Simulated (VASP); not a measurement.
# Mn in VASP: further runs

The runs below take Mn through single point, with PBE.

Program: VASP 6.6.1. These are calculated values, not measurements. Logs are shortened: lines on timing, memory, paths and dates and some standing lists are left out, and cuts for length are marked.

## 1. The cell of the first run

The structure is orthorhombic, space group Imma (No. 74). The conventional cell has a = 3.466 Å, b = 3.536 Å, c = 4.951 Å, α = 90.00°, β = 90.00°, γ = 90.00°. Mn (site symmetry mm2) has 4 Mn at 2.13 to 2.16 Å within 2.8 Å.

## 2. Single point, PBE, collinear spin, ferromagnetic start (xy shear strain of -2 %)

INCAR reads:

```
SYSTEM = Mn
PREC = Accurate
ENCUT = 520
EDIFF = 1E-7
ISMEAR = -1
SIGMA = 0.05
LREAL = .False.
LASPH = .True.
NELM = 150
ALGO = Normal
ISIF = 2
LWAVE = .False.
LCHARG = .False.
ISPIN = 2
MAGMOM = 4 4
LORBIT = 11
LMAXMIX = 4
GGA = PE
NBANDS = 24
```

KPOINTS reads:

```
Automatic mesh
0
Gamma
  13 13 13
  0 0 0
```

POSCAR reads:

```
Mn
1.0
   -0.0247573828      2.4757382776      2.4757382776
    2.4757382776     -0.0247573828      2.4757382776
    2.4509808949      2.4509808949      0.0000000000
Mn
2
Direct
    0.0000000000      0.0000000000      0.0000000000
    0.2500000000      0.2500000000      0.2500000000
```

Potentials or basis: VASP PAW PBE potentials, release 64 (Mn_pv).

Run with:

```bash
cat potpaw_PBE.64/Mn_pv/POTCAR > POTCAR
mpirun -np 1 vasp_std > vasp.out
```

OUTCAR:

```text
SYSTEM = Mn
   PREC = Accurate
   ENCUT = 520
   EDIFF = 1E-7
   ISMEAR = -1
   LREAL = .False.
   LASPH = .True.
   NELM = 150
   ISIF = 2
   ISPIN = 2
   LORBIT = 11
   GGA = PE

 ion  position               nearest neighbor table
   1  0.000  0.000  0.000-   2 2.13   2 2.13   2 2.16   2 2.16
   2  0.250  0.250  0.250-   1 2.13   1 2.13   1 2.16   1 2.16

  LATTYP: Found a body centered orthorhombic cell.
 ALAT       =     3.4662104227
 B/A-ratio  =     1.0202020202
 C/A-ratio  =     1.4284985478

  Lattice vectors:

 A1 = (   0.0247573828,  -2.4757382776,  -2.4757382776)
 A2 = (  -0.0247573827,   2.4757382777,  -2.4757382776)
 A3 = (   2.4757382776,  -0.0247573828,   2.4757382776)

Analysis of symmetry for initial positions (statically):
=====================================================================
 Subroutine PRICEL returns:
 Original cell was already a primitive cell.

 Routine SETGRP: Setting up the symmetry group for a
 body centered orthorhombic supercell.

 Subroutine GETGRP returns: Found  8 space group operations
 (whereof  4 operations were pure point group operations)
 out of a pool of  8 trial point group operations.

The static configuration has the point symmetry C_2v.
 The point group associated with its full space group is D_2h.

Analysis of symmetry for dynamics (positions and initial velocities):
=====================================================================
 Subroutine PRICEL returns:
 Original cell was already a primitive cell.

 Routine SETGRP: Setting up the symmetry group for a
 body centered orthorhombic supercell.

 Subroutine GETGRP returns: Found  8 space group operations
 (whereof  4 operations were pure point group operations)
 out of a pool of  8 trial point group operations.

The dynamic configuration has the point symmetry C_2v.
 The point group associated with its full space group is D_2h.

Analysis of structural, dynamic, and magnetic symmetry:
=====================================================================
 Subroutine PRICEL returns:
 Original cell was already a primitive cell.

 Routine SETGRP: Setting up the symmetry group for a
 body centered orthorhombic supercell.

 Subroutine GETGRP returns: Found  8 space group operations
 (whereof  4 operations were pure point group operations)
 out of a pool of  8 trial point group operations.

The overall configuration has the point symmetry C_2v.
 The point group associated with its full space group is D_2h.

 Subroutine INISYM returns: Found  8 space group operations
 (whereof  4 operations are pure point group operations),
 and found     1 'primitive' translations

----------------------------------------------------------------------------------------
[... 119 lines left out ...]
   LHFCALC =     F    Hartree Fock is set to
   AEXX    =    0.0000 exact exchange contribution
   IVDW    =     0    specifies the selected vdW correction
   LEPSILON=     F    determine dielectric tensor
   LRPA    =     F    only Hartree local field effects (RPA)
 spin polarized calculation
  energy-cutoff  :      520.00
  volume of cell :       30.35
 maximum number of plane-waves:       861
 NGX is ok and might be reduce to    28
   NGX = 13   NGY = 13   NGZ = 13

 number of electron      25.9999979 magnetization       0.0019754

 number of electron      25.9999979 magnetization      -0.0000626

 Free energy of the ion-electron system (eV)
  ---------------------------------------------------
  ext. energy  EPLUGINS =         0.00000000
  ---------------------------------------------------
  free energy    TOTEN  =       -15.18674806 eV

  energy without entropy =      -15.17331528  energy(sigma->0) =      -15.18003167

 E-fermi :   6.0429     XC(G=0): -11.6947

 val. band max:        6.0412377484   @ k =  -0.3846  -0.3846   0.3846
 cond. band min:       6.0572008180   @ k =  -0.3846   0.2308   0.0000
 fundamental gap:      0.0159630696
 Fermi energy:         6.0428992500

 spin component 1

 k-point     1 :       0.0000    0.0000    0.0000
  band No.  band energies     occupation
      1     -41.8785      1.00000
      2     -41.8427      1.00000
      3     -41.8048      1.00000
      4     -41.1413      1.00000
      5     -41.1260      1.00000
      6     -41.1109      1.00000
[... 637 lines left out ...]
     23      23.1544      0.00000
     24      23.9494      0.00000

 [... further k-points ...]

 spin component 2

 k-point     1 :       0.0000    0.0000    0.0000
  band No.  band energies     occupation
      1     -41.8785      1.00000
      2     -41.8428      1.00000
      3     -41.8048      1.00000
      4     -41.1413      1.00000
      5     -41.1260      1.00000
      6     -41.1110      1.00000
[... 637 lines left out ...]
     23      23.1544      0.00000
     24      23.9494      0.00000

 [... further k-points ...]

------------------------ aborting loop because EDIFF is reached ----------------------------------------

  FORCE on cell =-STRESS in cart. coord.  units (eV):
  Direction    XX          YY          ZZ          XY          YZ          ZX
  --------------------------------------------------------------------------------------
  -------------------------------------------------------------------------------------
  Total        0.1060582      0.1060582      0.1041949     -0.0130570     -0.0000000     -0.0000000
  in kB        5.5995602      5.5995602      5.5011863     -0.6893702     -0.0000000     -0.0000000
  external PRESSURE =       5.5667689 kB  Pullay stress =       0.0000000 kB

 VOLUME and BASIS-vectors are now :
 -----------------------------------------------------------------------------
  energy-cutoff  :      520.00
  volume of cell :       30.35
      direct lattice vectors                 reciprocal lattice vectors
    -0.024757383  2.475738278  2.475738278    -0.199960355  0.199960355  0.201959959
     2.475738278 -0.024757383  2.475738278     0.199960355 -0.199960355  0.201959959
     2.450980895  2.450980895  0.000000000     0.203999958  0.203999958 -0.201959959

 POSITION                                       TOTAL-FORCE (eV/Angst)
 -----------------------------------------------------------------------------------
      0.00000      0.00000      0.00000         0.000000      0.000000     -0.237009
      1.22549      1.22549      1.23787        -0.000000     -0.000000      0.237009
 -----------------------------------------------------------------------------------
    total drift:                                0.000000      0.000000      0.000000

  FREE ENERGIE OF THE ION-ELECTRON SYSTEM (eV)
  ---------------------------------------------------
  free  energy   TOTEN  =       -15.1867480631 eV

  energy  without entropy=      -15.1733152775  energy(sigma->0) =      -15.18003167

 total charge

# of ion       s       p       d       tot
------------------------------------------
    1        0.482   6.260   5.311  12.052
    2        0.482   6.260   5.311  12.052
--------------------------------------------------
tot          0.963  12.519  10.621  24.104

 magnetization (x)

# of ion       s       p       d       tot
------------------------------------------
    1       -0.000  -0.000  -0.000  -0.000
    2       -0.000  -0.000  -0.000  -0.000
--------------------------------------------------
tot         -0.000  -0.000  -0.000  -0.000
```

OSZICAR:

```text
N       E                     dE             d eps       ncg     rms          rms(c)
DAV:   1     0.274032428202E+03    0.27403E+03   -0.15224E+04 33168   0.142E+03
DAV:   2    -0.184128270865E+01   -0.27587E+03   -0.26361E+03 33432   0.397E+02
DAV:   3    -0.127656238634E+02   -0.10924E+02   -0.10863E+02 38200   0.924E+01
DAV:   4    -0.128899421687E+02   -0.12432E+00   -0.12431E+00 37120   0.956E+00
DAV:   5    -0.128926549890E+02   -0.27128E-02   -0.27128E-02 38656   0.142E+00    0.219E+01
DAV:   6    -0.145184273492E+02   -0.16258E+01   -0.61513E+00 36480   0.246E+01    0.604E+00
DAV:   7    -0.150587883114E+02   -0.54036E+00   -0.51168E-01 36704   0.671E+00    0.482E+00
DAV:   8    -0.151851205850E+02   -0.12633E+00   -0.90301E-02 36800   0.283E+00    0.154E+00
DAV:   9    -0.151863303786E+02   -0.12098E-02   -0.23225E-02 38160   0.121E+00    0.756E-01
DAV:  10    -0.151858986117E+02    0.43177E-03   -0.38564E-03 37520   0.653E-01    0.378E-01
DAV:  11    -0.151865951074E+02   -0.69650E-03   -0.12706E-03 36336   0.395E-01    0.150E-01
DAV:  12    -0.151867479965E+02   -0.15289E-03   -0.13048E-04 36792   0.120E-01    0.158E-02
DAV:  13    -0.151867496285E+02   -0.16320E-05   -0.40507E-06 36800   0.205E-02    0.109E-02
DAV:  14    -0.151867485068E+02    0.11216E-05   -0.54102E-07 38344   0.706E-03    0.457E-03
DAV:  15    -0.151867480776E+02    0.42921E-06   -0.14827E-07 26104   0.393E-03    0.772E-04
DAV:  16    -0.151867480631E+02    0.14511E-07   -0.11707E-08 17624   0.121E-03
   1 F= -.15186748E+02 E0= -.15180032E+02  d E =-.134328E-01  mag=     0.0000
```

Run time: 7.7 min. Hardware: 1 thread of AMD EPYC 7R43 (Zen 3), shared host; peak memory 0.39 GiB.

What came out:

- Free energy: -15.1867 eV
- Pressure: 0.6 GPa
- Largest force: 0.237 eV/Å
- Band gap on the k mesh: zero (filled and empty bands overlap)
- Net moment: 0.00 μB per cell
- Valence electrons inside the program's atomic spheres: Mn 12.05

Forces on the atoms (eV/Å):
```
Mn   0.000  0.000 -0.237
Mn   0.000  0.000  0.237
```

Caveat: the cell differs from its parent crystal (xy shear strain of -2 %); the starting moments collapsed, and a magnetic state may lie lower.

## 3. Single point, PBE, collinear spin, ferromagnetic start

INCAR reads:

```
ALGO = Normal ; EDIFF = 1E-6
ENCUT = 520 ; GGA = PE
ISIF = 2 ; ISMEAR = -1
ISPIN = 2 ; LASPH = T
LCHARG = F ; LMAXMIX = 4
LORBIT = 11 ; LREAL = F
LWAVE = F ; MAGMOM = 4 4
NBANDS = 24 ; NELM = 150
PREC = Accurate ; SIGMA = 0.05
```

KPOINTS reads:

```
k-points
0
Gamma
  13 13 13
```

POSCAR reads:

```
Mn
1.0
    0.0000000000      2.4757382776      2.4757382776
    2.4757382776      0.0000000000      2.4757382776
    2.4757382776      2.4757382776      0.0000000000
Mn
2
Direct
    0.0000000000      0.0000000000      0.0000000000
    0.2500000000      0.2500000000      0.2500000000
```

Potentials or basis: VASP PAW PBE potentials, release 64 (Mn_pv).

Run with:

```bash
cat potpaw_PBE.64/Mn_pv/POTCAR > POTCAR
mpirun -np 1 vasp_std > vasp.out
```

OUTCAR:

```text
EDIFF = 1E-6
   ENCUT = 520
   GGA = PE
   ISIF = 2
   ISMEAR = -1
   ISPIN = 2
   LASPH = T
   LORBIT = 11
   LREAL = F
   NELM = 150
   PREC = Accurate

 ion  position               nearest neighbor table
   1  0.000  0.000  0.000-   2 2.14   2 2.14   2 2.14   2 2.14
   2  0.250  0.250  0.250-   1 2.14   1 2.14   1 2.14   1 2.14

  LATTYP: Found a face centered cubic cell.
 ALAT       =     4.9514765552

  Lattice vectors:

 A1 = (   0.0000000000,   2.4757382776,   2.4757382776)
 A2 = (   2.4757382776,   0.0000000000,   2.4757382776)
 A3 = (   2.4757382776,   2.4757382776,   0.0000000000)
[... 1514 lines left out ...]

 VOLUME and BASIS-vectors are now :
 -----------------------------------------------------------------------------
  energy-cutoff  :      520.00
  volume of cell :       30.35
      direct lattice vectors                 reciprocal lattice vectors
     0.000000000  2.475738278  2.475738278    -0.201959959  0.201959959  0.201959959
     2.475738278  0.000000000  2.475738278     0.201959959 -0.201959959  0.201959959
     2.475738278  2.475738278  0.000000000     0.201959959  0.201959959 -0.201959959

 POSITION                                       TOTAL-FORCE (eV/Angst)
 -----------------------------------------------------------------------------------
      0.00000      0.00000      0.00000        -0.000000     -0.000000     -0.000000
      1.23787      1.23787      1.23787         0.000000      0.000000      0.000000
 -----------------------------------------------------------------------------------
    total drift:                                0.000000      0.000000      0.000000

  FREE ENERGIE OF THE ION-ELECTRON SYSTEM (eV)
  ---------------------------------------------------
  free  energy   TOTEN  =       -15.1866194095 eV

  energy  without entropy=      -15.1732265678  energy(sigma->0) =      -15.17992299

 total charge

# of ion       s       p       d       tot
------------------------------------------
    1        0.482   6.260   5.310  12.052
    2        0.482   6.260   5.310  12.052
--------------------------------------------------
tot          0.963  12.519  10.620  24.103

 magnetization (x)

# of ion       s       p       d       tot
------------------------------------------
    1        0.000  -0.000  -0.000  -0.000
    2        0.000  -0.000  -0.000  -0.000
--------------------------------------------------
tot          0.000  -0.000  -0.000  -0.000
```

Run time: 2 min. Hardware: 1 thread of Intel Xeon Platinum 8259CL at 2.50GHz (Skylake/Cascade Lake), shared host; peak memory 0.23 GiB.

What came out:

| Item | Value |
| --- | --- |
| Free energy | -15.1866 eV |
| Pressure | 0.5 GPa |
| Band gap on the k mesh | zero (filled and empty bands overlap) |
| Net moment | 0.00 μB per cell |
| Valence electrons inside the program's atomic spheres | Mn 12.05 |

Caveat: the starting moments collapsed, and a magnetic state may lie lower.

## 4. Single point, PBE, collinear spin, ferromagnetic start

INCAR reads:

```
SYSTEM = Mn
ALGO = Normal
EDIFF = 1E-6
ENCUT = 520
GGA = PE
ISIF = 2
ISMEAR = -1
ISPIN = 2
LASPH = .TRUE.
LCHARG = .FALSE.
LMAXMIX = 4
LORBIT = 11
LREAL = .FALSE.
LWAVE = .FALSE.
MAGMOM = 4 4
NBANDS = 24
NELM = 150
PREC = Accurate
SIGMA = 0.05
```

KPOINTS reads:

```
k-points
0
G
  13 13 13
  0 0 0
```

POSCAR is that of step 3.

Potentials or basis: VASP PAW PBE potentials, release 64 (Mn_pv).

Run with:

```bash
cat potpaw_PBE.64/Mn_pv/POTCAR > POTCAR
mpirun -np 1 vasp_std > vasp.out
```

OUTCAR:

```text
SYSTEM = Mn
   EDIFF = 1E-6
   ENCUT = 520
   GGA = PE
   ISIF = 2
   ISMEAR = -1
   ISPIN = 2
   LASPH = .TRUE.
   LORBIT = 11
   LREAL = .FALSE.
   NELM = 150
   PREC = Accurate

 ion  position               nearest neighbor table
   1  0.000  0.000  0.000-   2 2.14   2 2.14   2 2.14   2 2.14
   2  0.250  0.250  0.250-   1 2.14   1 2.14   1 2.14   1 2.14

  LATTYP: Found a face centered cubic cell.
 ALAT       =     4.9514765552

  Lattice vectors:

 A1 = (   0.0000000000,   2.4757382776,   2.4757382776)
 A2 = (   2.4757382776,   0.0000000000,   2.4757382776)
 A3 = (   2.4757382776,   2.4757382776,   0.0000000000)

Analysis of symmetry for initial positions (statically):
=====================================================================
 Subroutine PRICEL returns:
[... 1513 lines left out ...]
  energy-cutoff  :      520.00
  volume of cell :       30.35
      direct lattice vectors                 reciprocal lattice vectors
     0.000000000  2.475738278  2.475738278    -0.201959959  0.201959959  0.201959959
     2.475738278  0.000000000  2.475738278     0.201959959 -0.201959959  0.201959959
     2.475738278  2.475738278  0.000000000     0.201959959  0.201959959 -0.201959959

 POSITION                                       TOTAL-FORCE (eV/Angst)
 -----------------------------------------------------------------------------------
      0.00000      0.00000      0.00000        -0.000000     -0.000000     -0.000000
      1.23787      1.23787      1.23787         0.000000      0.000000      0.000000
 -----------------------------------------------------------------------------------
    total drift:                                0.000000      0.000000      0.000000

  FREE ENERGIE OF THE ION-ELECTRON SYSTEM (eV)
  ---------------------------------------------------
  free  energy   TOTEN  =       -15.1866194095 eV

  energy  without entropy=      -15.1732265678  energy(sigma->0) =      -15.17992299

 total charge

# of ion       s       p       d       tot
------------------------------------------
    1        0.482   6.260   5.310  12.052
    2        0.482   6.260   5.310  12.052
--------------------------------------------------
tot          0.963  12.519  10.620  24.103

 magnetization (x)

# of ion       s       p       d       tot
------------------------------------------
    1        0.000  -0.000  -0.000  -0.000
    2        0.000  -0.000  -0.000  -0.000
--------------------------------------------------
tot          0.000  -0.000  -0.000  -0.000
```

OSZICAR:

```text
N       E                     dE             d eps       ncg     rms          rms(c)
DAV:   1     0.273816146741E+03    0.27382E+03   -0.15306E+04  8144   0.142E+03
DAV:   2    -0.186876982987E+01   -0.27568E+03   -0.26353E+03  8288   0.397E+02
DAV:   3    -0.127686793497E+02   -0.10900E+02   -0.10839E+02  9432   0.922E+01
DAV:   4    -0.128932624912E+02   -0.12458E+00   -0.12457E+00  9000   0.957E+00
DAV:   5    -0.128959850805E+02   -0.27226E-02   -0.27226E-02  9592   0.142E+00    0.219E+01
DAV:   6    -0.145181781238E+02   -0.16222E+01   -0.61518E+00  8952   0.246E+01    0.604E+00
DAV:   7    -0.150585839115E+02   -0.54041E+00   -0.51159E-01  9024   0.671E+00    0.483E+00
DAV:   8    -0.151849377492E+02   -0.12635E+00   -0.90264E-02  8976   0.282E+00    0.154E+00
DAV:   9    -0.151862798081E+02   -0.13421E-02   -0.22886E-02  9320   0.119E+00    0.755E-01
DAV:  10    -0.151857372336E+02    0.54257E-03   -0.36965E-03  9200   0.636E-01    0.376E-01
DAV:  11    -0.151864601290E+02   -0.72290E-03   -0.12688E-03  8912   0.394E-01    0.152E-01
DAV:  12    -0.151866194968E+02   -0.15937E-03   -0.13240E-04  9016   0.121E-01    0.155E-02
DAV:  13    -0.151866210764E+02   -0.15796E-05   -0.40586E-06  8576   0.206E-02    0.108E-02
DAV:  14    -0.151866198452E+02    0.12312E-05   -0.50760E-07  5432   0.712E-03    0.455E-03
DAV:  15    -0.151866194095E+02    0.43574E-06   -0.17847E-07  4280   0.437E-03
   1 F= -.15186619E+02 E0= -.15179923E+02  d E =-.133928E-01  mag=    -0.0001
```

It took 2 min on 1 thread of Intel Xeon Platinum 8259CL at 2.50GHz (Skylake/Cascade Lake), shared host; peak memory 0.22 GiB.

Results:

- Free energy: -15.1866 eV
- Pressure: 0.5 GPa
- Band gap on the k mesh: zero (filled and empty bands overlap)
- Net moment: 0.00 μB per cell
- Valence electrons inside the program's atomic spheres: Mn 12.05

Caveat: the starting moments collapsed, and a magnetic state may lie lower.

## 5. Single point, PBE, collinear spin, ferromagnetic start (z stretched by -1.5 % at fixed volume)

INCAR reads:

```
SYSTEM = Mn
PREC     = Accurate       ! precision mode
ENCUT    = 520            ! plane-wave cutoff, eV
EDIFF    = 1E-6           ! SCF threshold, eV
ISMEAR   = -1             ! smearing method
SIGMA    = 0.05           ! smearing width, eV
LREAL    = .False.        ! projectors in reciprocal space
LASPH    = .True.         ! aspherical terms in the spheres
NELM     = 150            ! most SCF steps
ALGO     = Normal         ! electronic algorithm
ISIF     = 2              ! what is computed and relaxed
LWAVE    = .False.        ! write WAVECAR
LCHARG   = .True.         ! write CHGCAR
ISPIN    = 2              ! spin polarisation
MAGMOM   = 4 4            ! initial moments
LORBIT   = 11             ! projections on sites
LMAXMIX  = 4              ! l up to which the mixer works
GGA      = PE             ! functional
LELF     = .True.         ! ELF
LVHAR    = .True.       
NBANDS   = 24             ! bands
```

KPOINTS reads:

```
Automatic mesh
0
Gamma
  13 13 13
  0 0 0
```

POSCAR reads:

```
Mn
1.0
    0.0000000000      2.4945178510      2.4386022035
    2.4945178510      0.0000000000      2.4386022035
    2.4945178510      2.4945178510      0.0000000000
Mn
2
Direct
    0.0000000000      0.0000000000      0.0000000000
    0.2500000000      0.2500000000      0.2500000000
```

Run with:

```bash
cat potpaw_PBE.64/Mn_pv/POTCAR > POTCAR
mpirun -np 1 vasp_std > vasp.out
```

Run time: 4.7 min. Hardware: 1 thread of Intel Xeon Platinum 8259CL at 2.50GHz (Skylake/Cascade Lake), shared host; peak memory 0.31 GiB.

Results (log left out):

| Quantity | Value |
| --- | --- |
| Free energy | -15.1879 eV |
| Pressure | 0.5 GPa |
| Band gap on the k mesh | zero (filled and empty bands overlap) |
| Net moment | 0.00 μB per cell |
| Valence electrons inside the program's atomic spheres | Mn 12.05 |

Stress tensor (GPa, compression positive):
```
 0.75  0.00  0.00
 0.00  0.75  0.00
 0.00  0.00 -0.10
```

Levels at points of the mesh, in eV from the Fermi level:
Spin up:
| k point | band 10 | band 11 | band 12 | band 13 | band 14 | band 15 | band 16 | band 17 |
| --- | --- | --- | --- | --- | --- | --- | --- | --- |
| (0.00, 0.00, 0.00) | -1.72 | -1.68 | -1.68 | 0.39 | 0.39 | 0.52 | 2.23 | 2.28 |
Spin down:
```csv
k point,band 11,band 12,band 13,band 14,band 15,band 16
"(0.00, 0.00, 0.00)",-1.68,-1.68,0.39,0.39,0.52,2.23
```

Caveat: the starting moments collapsed, and a magnetic state may lie lower.
